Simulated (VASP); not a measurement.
# Zr7B (R-3m) in VASP: further runs

Runs on Zr7B. Level: PBE. Tasks: single point.

Everything below comes from runs of VASP 6.6.1. Logs are shortened: lines on timing, memory, paths and dates and some standing lists are left out, and cuts for length are marked.

### Step 1. The cell of the first run

The structure is trigonal, space group R-3m (No. 166). Conventional cell: a = 8.784 Å, b = 8.784 Å, c = 8.008 Å, α = 90.00°, β = 90.00°, γ = 120.00°. Within 3.4 Å of Zr (site symmetry m) lie 1 B at 2.30 Å and 9 Zr at 3.07 to 3.34 Å. Zr (site symmetry -3m) has 12 Zr at 3.16 to 3.34 Å and 2 B at 4.00 Å within 4.2 Å. B (site symmetry -3m) has 6 Zr at 2.30 Å within 3.0 Å.

The cell was generated, and may not be a known phase.

### Step 2. Single point, PBE

INCAR

```
PREC = Accurate
ENCUT = 500
EDIFF = 1E-6
ISMEAR = 0
SIGMA = 0.1
LREAL = F
LASPH = T
NELM = 120
ALGO = Normal
ISIF = 2
LWAVE = F
LCHARG = F
GGA = PE
NBANDS = 54
GGA_COMPAT = F
```

KPOINTS

```
Automatic mesh
0
Gamma
  3 3 3
```

POSCAR

```
Zr7B
1.0
    4.3919464324      2.5356914550      2.6694015008
   -4.3919464324      2.5356914550      2.6694015008
    0.0000000000     -5.0713829100      2.6694015008
Zr B
7 1
Direct
    0.2160117846      0.5937939364      0.2160117846
    0.2160117846      0.2160117846      0.5937939364
    0.5937939364      0.2160117846      0.2160117846
    0.7839882154      0.4062060636      0.7839882154
    0.4062060636      0.7839882154      0.7839882154
    0.7839882154      0.7839882154      0.4062060636
    0.0000000000      0.0000000000      0.0000000000
    0.5000000000      0.5000000000      0.5000000000
```

Potentials or basis: VASP PAW PBE potentials, release 64 (Zr_sv, B).

Started as:

```
$ cat potpaw_PBE.64/Zr_sv/POTCAR potpaw_PBE.64/B/POTCAR > POTCAR
$ mpirun -np 1 vasp_std > vasp.out
```

OUTCAR:

```text
PREC = Accurate
   ENCUT = 500
   EDIFF = 1E-6
   ISMEAR = 0
   LREAL = F
   LASPH = T
   NELM = 120
   ISIF = 2
   GGA = PE

 ion  position               nearest neighbor table
   1  0.216  0.594  0.216-   8 2.30   4 3.07   7 3.16   5 3.16   6 3.16   5 3.17   6 3.17   2 3.32
                             3 3.32   7 3.34   3 3.84   3 3.84   2 3.84   2 3.84
   2  0.216  0.216  0.594-   8 2.30   6 3.07   7 3.16   5 3.16   4 3.16   5 3.17   4 3.17   3 3.32
                             1 3.32   7 3.34   1 3.84   3 3.84   1 3.84   3 3.84
   3  0.594  0.216  0.216-   8 2.30   5 3.07   7 3.16   4 3.16   6 3.16   4 3.17   6 3.17   2 3.32
                             1 3.32   7 3.34   1 3.84   1 3.84   2 3.84   2 3.84
   4  0.784  0.406  0.784-   8 2.30   1 3.07   7 3.16   3 3.16   2 3.16   3 3.17   2 3.17   6 3.32
                             5 3.32   7 3.34   5 3.84   5 3.84   6 3.84   6 3.84
   5  0.406  0.784  0.784-   8 2.30   3 3.07   7 3.16   1 3.16   2 3.16   1 3.17   2 3.17   6 3.32
                             4 3.32   7 3.34   4 3.84   4 3.84   6 3.84   6 3.84
   6  0.784  0.784  0.406-   8 2.30   2 3.07   7 3.16   1 3.16   3 3.16   3 3.17   1 3.17   4 3.32
                             5 3.32   7 3.34   4 3.84   5 3.84   5 3.84   4 3.84
   7  0.000  0.000  0.000-   2 3.16   6 3.16   3 3.16   4 3.16   5 3.16   1 3.16   2 3.34   6 3.34
                             3 3.34   1 3.34   4 3.34   5 3.34
   8  0.500  0.500  0.500-   2 2.30   6 2.30   3 2.30   4 2.30   5 2.30   1 2.30

  LATTYP: Found a trigonal (rhomboedric) cell.
 ALAT       =     5.7310233809
 COS(alpha) =    -0.1745721633

  Lattice vectors:

 A1 = (   4.3919464324,   2.5356914550,   2.6694015008)
 A2 = (  -4.3919464324,   2.5356914550,   2.6694015008)
 A3 = (   0.0000000000,  -5.0713829100,   2.6694015008)

Analysis of symmetry for initial positions (statically):
=====================================================================
 Subroutine PRICEL returns:
 Original cell was already a primitive cell.

 Routine SETGRP: Setting up the symmetry group for a
 trigonal (rhombohedral) supercell.

 Subroutine GETGRP returns: Found 12 space group operations
 (whereof 12 operations were pure point group operations)
 out of a pool of 12 trial point group operations.

The static configuration has the point symmetry D_3d.

Analysis of symmetry for dynamics (positions and initial velocities):
=====================================================================
 Subroutine PRICEL returns:
 Original cell was already a primitive cell.

 Routine SETGRP: Setting up the symmetry group for a
 trigonal (rhombohedral) supercell.

 Subroutine GETGRP returns: Found 12 space group operations
 (whereof 12 operations were pure point group operations)
 out of a pool of 12 trial point group operations.

The dynamic configuration has the point symmetry D_3d.

 Subroutine INISYM returns: Found 12 space group operations
 (whereof 12 operations are pure point group operations),
 and found     1 'primitive' translations

----------------------------------------------------------------------------------------

                                     Primitive cell

  volume of cell :     178.3687

  direct lattice vectors                    reciprocal lattice vectors
     4.391946432  2.535691455  2.669401501     0.113844740  0.065728291  0.124871936
    -4.391946432  2.535691455  2.669401501    -0.113844740  0.065728291  0.124871936
     0.000000000 -5.071382910  2.669401501     0.000000000 -0.131456583  0.124871936

  length of vectors
     5.731023381  5.731023381  5.731023381     0.181311427  0.181311427  0.181311427

  position of ions in fractional coordinates (direct lattice)
     0.216011785  0.593793936  0.216011785
     0.216011785  0.216011785  0.593793936
     0.593793936  0.216011785  0.216011785
     0.783988215  0.406206064  0.783988215
     0.406206064  0.783988215  0.783988215
     0.783988215  0.783988215  0.406206064
     0.000000000  0.000000000  0.000000000
     0.500000000  0.500000000  0.500000000

  ion indices of the primitive-cell ions
   primitive index   ion index
                 1           1
                 2           2
                 3           3
                 4           4
                 5           5
                 6           6
                 7           7
                 8           8

----------------------------------------------------------------------------------------

 KPOINTS: Automatic mesh

Automatic generation of k-mesh.
 Grid dimensions read from file:
 generate k-points for:    3    3    3

 Generating k-lattice:

  Cartesian coordinates                     Fractional coordinates (reciprocal lattice)
     0.037948247  0.021909430  0.041623979     0.333333333  0.000000000 -0.000000000
    -0.037948247  0.021909430  0.041623979     0.000000000  0.333333333 -0.000000000
     0.000000000 -0.043818861  0.041623979    -0.000000000 -0.000000000  0.333333333

  Length of vectors
     0.060437142  0.060437142  0.060437142

  Shift w.r.t. Gamma in fractional coordinates (k-lattice)
     0.000000000  0.000000000  0.000000000

 Subroutine IBZKPT returns following result:
 ===========================================

 Found      6 irreducible k-points:

 Following reciprocal coordinates:
            Coordinates               Weight
  0.000000  0.000000  0.000000      1.000000
  0.333333  0.000000  0.000000      6.000000
  0.333333  0.333333  0.000000      6.000000
 -0.333333  0.333333  0.000000      6.000000
  0.333333  0.333333  0.333333      2.000000
 -0.333333  0.333333  0.333333      6.000000
   k-points           NKPTS =      6   k-points in BZ     NKDIM =      6   number of bands    NBANDS=     54
   number of dos      NEDOS =    301   number of ions     NIONS =      8
   total plane-waves  NPLWV =  74088
   dimension x,y,z NGX =    42 NGY =   42 NGZ =   42
   dimension x,y,z NGXF=    84 NGYF=   84 NGZF=   84
   ions per type =               7   1
   NGX,Y,Z   is equivalent  to a cutoff of  12.18, 12.18, 12.18 a.u.
   NGXF,Y,Z  is equivalent  to a cutoff of  24.37, 24.37, 24.37 a.u.
 SYSTEM =  unknown system
   PREC   = accura    normal or accurate (medium, high low for compatibility)
   ISTART =      0    job   : 0-new  1-cont  2-samecut
   ICHARG =      2    charge: 1-file 2-atom 10-const
   ISPIN  =      1    spin polarized calculation?
   LNONCOLLINEAR =      F non collinear calculations
   LSORBIT =      F    spin-orbit coupling
   LASPH  =      T    aspherical Exc in radial PAW
   ENCUT  =  500.0 eV  36.75 Ry    6.06 a.u.  10.45 10.45 10.45*2*pi/ulx,y,z
   NELM   =    120;   NELMIN=  2; NELMDL= -5     # of ELM steps
   EDIFF  = 0.1E-05   stopping-criterion for ELM
   LREAL  =      F    real-space projection
   EDIFFG = 0.1E-04   stopping-criterion for IOM
   NSW    =      0    number of steps for IOM
   IBRION =     -1    ionic relax: 0-MD 1-quasi-New 2-CG
   NFREE  =      0    steps in history (QN), initial steepest desc. (CG)
   ISIF   =      2    stress and relaxation
   ISYM   =      2    0-nonsym 1-usesym 2-fastsym
   POTIM  = 0.5000    time-step for ionic-motion
   TEBEG  =    0.0;   TEEND  =   0.0 temperature during run
   PSTRESS=    0.0 pullay stress
   NELECT =      87.0000    total number of electrons
   NUPDOWN=      -1.0000    fix difference up-down
   EMIN   =  10.00;   EMAX   =-10.00  energy-range for DOS
   EFERMI =   0.00;   METHOD = LEGACY
   ISMEAR =     0;   SIGMA  =   0.10  broadening in eV -4-tet -1-fermi 0-gaus
   EFERMI_NEDOS =   21; number of points for ismear=-14 and -15
   IALGO  =     38    algorithm
   IMIX   =      4    mixing-type and parameters
     AMIX     =   0.40;   BMIX     =  1.00
     AMIX_MAG =   1.60;   BMIX_MAG =  1.00
  volume/ion in A,a.u.               =      22.30       150.46
  Fermi-wavevector in a.u.,A,eV,Ry     =   1.288670  2.435233 22.594792  1.660670
  Thomas-Fermi vector in A             =   2.420610
   LORBIT       =      0    0 simple, 1 ext, 2 COOP (PROOUT), +10 PAW based schemes
   GGA     = PE    functional components
   LHFCALC =     F    Hartree Fock is set to
   AEXX    =    0.0000 exact exchange contribution
   IVDW    =     0    specifies the selected vdW correction
   LEPSILON=     F    determine dielectric tensor
   LRPA    =     F    only Hartree local field effects (RPA)
 non-spin polarized calculation
 Gauss-broadening in eV      SIGMA  =   0.10
  energy-cutoff  :      500.00
  volume of cell :      178.37
 maximum number of plane-waves:      4563
 NGX is ok and might be reduce to    42

 number of electron      87.0000002 magnetization

 Free energy of the ion-electron system (eV)
  ---------------------------------------------------
  ext. energy  EPLUGINS =         0.00000000
  ---------------------------------------------------
  free energy    TOTEN  =       -65.86619813 eV

  energy without entropy =      -65.79036982  energy(sigma->0) =      -65.82828397

 E-fermi :   8.0916     XC(G=0): -10.8499

 val. band max:        8.0848313283   @ k =  -0.3333   0.3333   0.3333
 cond. band min:       8.1493630030   @ k =  -0.3333   0.3333   0.0000
 fundamental gap:      0.0645316747
 Fermi energy:         8.0916337821

 k-point     1 :       0.0000    0.0000    0.0000
  band No.  band energies     occupation
      1     -40.5963      2.00000
      2     -40.4943      2.00000
      3     -40.4508      2.00000
      4     -40.4508      2.00000
      5     -40.4350      2.00000
      6     -40.4350      2.00000
[... 46 lines left out ...]
     53       9.8765      0.00000
     54       9.8765      0.00000

 k-point     2 :       0.3333    0.0000    0.0000
  band No.  band energies     occupation
      1     -40.5774      2.00000
      2     -40.5029      2.00000
      3     -40.4682      2.00000
      4     -40.4596      2.00000
      5     -40.4261      2.00000
      6     -40.4241      2.00000
[... 46 lines left out ...]
     53       9.7457      0.00000
     54      10.1331      0.00000

 k-point     3 :       0.3333    0.3333    0.0000
  band No.  band energies     occupation
      1     -40.5623      2.00000
      2     -40.4930      2.00000
      3     -40.4868      2.00000
      4     -40.4629      2.00000
      5     -40.4347      2.00000
      6     -40.4173      2.00000
[... 46 lines left out ...]
     53      10.1593      0.00000
     54      10.2253      0.00000

 k-point     4 :      -0.3333    0.3333    0.0000
  band No.  band energies     occupation
      1     -40.5670      2.00000
      2     -40.4999      2.00000
      3     -40.4622      2.00000
      4     -40.4527      2.00000
      5     -40.4477      2.00000
      6     -40.4348      2.00000
[... 46 lines left out ...]
     53      10.2120      0.00000
     54      10.4813      0.00000

 k-point     5 :       0.3333    0.3333    0.3333
  band No.  band energies     occupation
      1     -40.5537      2.00000
      2     -40.4791      2.00000
      3     -40.4791      2.00000
      4     -40.4729      2.00000
      5     -40.4513      2.00000
      6     -40.4136      2.00000
[... 46 lines left out ...]
     53       9.5585      0.00000
     54      10.3501      0.00000

 k-point     6 :      -0.3333    0.3333    0.3333
  band No.  band energies     occupation
      1     -40.5561      2.00000
      2     -40.4924      2.00000
      3     -40.4692      2.00000
      4     -40.4638      2.00000
      5     -40.4416      2.00000
      6     -40.4290      2.00000
[... 46 lines left out ...]
     53      10.0930      0.00000
     54      10.1044      0.00000

------------------------ aborting loop because EDIFF is reached ----------------------------------------

  FORCE on cell =-STRESS in cart. coord.  units (eV):
  Direction    XX          YY          ZZ          XY          YZ          ZX
  --------------------------------------------------------------------------------------
  -------------------------------------------------------------------------------------
  Total        0.5455890      0.5455890     -0.8927283      0.0000000      0.0000000      0.0000000
  in kB        4.9006940      4.9006940     -8.0188355      0.0000000      0.0000000      0.0000000
  external PRESSURE =       0.5941841 kB  Pullay stress =       0.0000000 kB

 VOLUME and BASIS-vectors are now :
 -----------------------------------------------------------------------------
  energy-cutoff  :      500.00
  volume of cell :      178.37
      direct lattice vectors                 reciprocal lattice vectors
     4.391946432  2.535691455  2.669401501     0.113844740  0.065728291  0.124871936
    -4.391946432  2.535691455  2.669401501    -0.113844740  0.065728291  0.124871936
     0.000000000 -5.071382910  2.669401501     0.000000000 -0.131456583  0.124871936

 POSITION                                       TOTAL-FORCE (eV/Angst)
 -----------------------------------------------------------------------------------
     -1.65920      0.95794      2.73832         0.000641     -0.000370      0.043501
      0.00000     -1.91588      2.73832        -0.000000      0.000741      0.043501
      1.65920      0.95794      2.73832        -0.000641     -0.000370      0.043501
      1.65920     -0.95794      5.26989        -0.000641      0.000370     -0.043501
     -1.65920     -0.95794      5.26989         0.000641      0.000370     -0.043501
      0.00000      1.91588      5.26989        -0.000000     -0.000741     -0.043501
      0.00000      0.00000      0.00000        -0.000000     -0.000000      0.000000
      0.00000      0.00000      4.00410        -0.000000     -0.000000      0.000000
 -----------------------------------------------------------------------------------
    total drift:                                0.000000     -0.000000      0.000000

  FREE ENERGIE OF THE ION-ELECTRON SYSTEM (eV)
  ---------------------------------------------------
  free  energy   TOTEN  =       -65.8661981283 eV

  energy  without entropy=      -65.7903698162  energy(sigma->0) =      -65.82828397
```

Wall time 2.2 min (1 thread of Intel Xeon 8481C, shared host); peak memory 0.26 GiB.

Results:

* Free energy: -65.8662 eV
* Pressure: 0.1 GPa
* Largest force: 0.044 eV/Å
* Band gap on the k mesh: zero (an odd number of electrons rules out a gap without spin polarisation)

Forces on the atoms (eV/Å):
```
Zr   0.001  0.000  0.044
Zr   0.000  0.001  0.044
Zr  -0.001  0.000  0.044
Zr  -0.001  0.000 -0.044
Zr   0.001  0.000 -0.044
Zr   0.000 -0.001 -0.044
Zr   0.000  0.000  0.000
B    0.000  0.000  0.000
```

Levels at points of the mesh, in eV from the Fermi level:
| k point | band 41 | band 42 | band 43 | band 44 | band 45 | band 46 |
| --- | --- | --- | --- | --- | --- | --- |
| (0.00, 0.00, 0.00) | -0.80 | -0.11 | 0.08 | 0.08 | 0.08 | 0.33 |

Caveat: the k points lie up to 0.38 Å⁻¹ apart, too coarse for converged energies and pressures of a metal.

### Step 3. Single point, PBE

This run uses another cell than the first one, of 23.00 Å³/atom.

INCAR

```
PREC = Accurate
ENCUT = 500
EDIFF = 1E-6
ISMEAR = 0
SIGMA = 0.2
LREAL = False
LASPH = True
NELM = 120
ALGO = Normal
ISIF = 2
LWAVE = False
LCHARG = False
GGA = PE
NBANDS = 54
GGA_COMPAT = False
```

KPOINTS is that of step 2.

POSCAR

```
Zr7B
1.0
    4.2046387407      2.4275493100      3.0043071936
   -4.2046387407      2.4275493100      3.0043071936
    0.0000000000     -4.8550986162      3.0043071967
Zr B
7 1
Direct
    0.8190629889      0.1809370111      0.5000000000
    0.5000000000      0.8190629889      0.1809370111
    0.1809370111      0.5000000000      0.8190629889
    0.1809370111      0.8190629889      0.5000000000
    0.5000000000      0.1809370111      0.8190629889
    0.8190629889      0.5000000000      0.1809370111
    0.0000000000      0.0000000000      0.0000000000
    0.5000000000      0.5000000000      0.5000000000
```

Potentials or basis: VASP PAW PBE potentials, release 64 (Zr_sv, B).

Started as:

```
$ cat potpaw_PBE.64/Zr_sv/POTCAR potpaw_PBE.64/B/POTCAR > POTCAR
$ mpirun -np 1 vasp_std > vasp.out
```

Wall time 78 s (1 thread of Intel Xeon (Emerald Rapids), shared host); peak memory 0.26 GiB.

It converged, with:

* Free energy: -60.5791 eV
* Pressure: 0.3 GPa
* Largest force: 0.031 eV/Å
* Band gap on the k mesh: zero (an odd number of electrons rules out a gap without spin polarisation)

Forces on the atoms (eV/Å):
```
Zr   0.031  0.000  0.000
Zr  -0.015  0.027  0.000
Zr  -0.015 -0.027  0.000
Zr  -0.031  0.000  0.000
Zr   0.015 -0.027  0.000
Zr   0.015  0.027  0.000
Zr   0.000  0.000  0.000
B    0.000  0.000  0.000
```

Stress tensor (GPa, compression positive):
```
 0.43  0.00  0.00
 0.00  0.43  0.00
 0.00  0.00 -0.03
```

Levels at points of the mesh, in eV from the Fermi level:
| k point | band 39 | band 40 | band 41 | band 42 | band 43 | band 44 | band 45 | band 46 | band 47 | band 48 |
| --- | --- | --- | --- | --- | --- | --- | --- | --- | --- | --- |
| (0.00, 0.00, 0.00) | -0.78 | -0.78 | -0.09 | -0.09 | 0.16 | 0.35 | 0.35 | 0.49 | 0.49 | 1.01 |

Caveat: the k points lie up to 0.37 Å⁻¹ apart, too coarse for converged energies and pressures of a metal.

The gap in the log of VASP goes by the Fermi energy; the results here count the filled bands.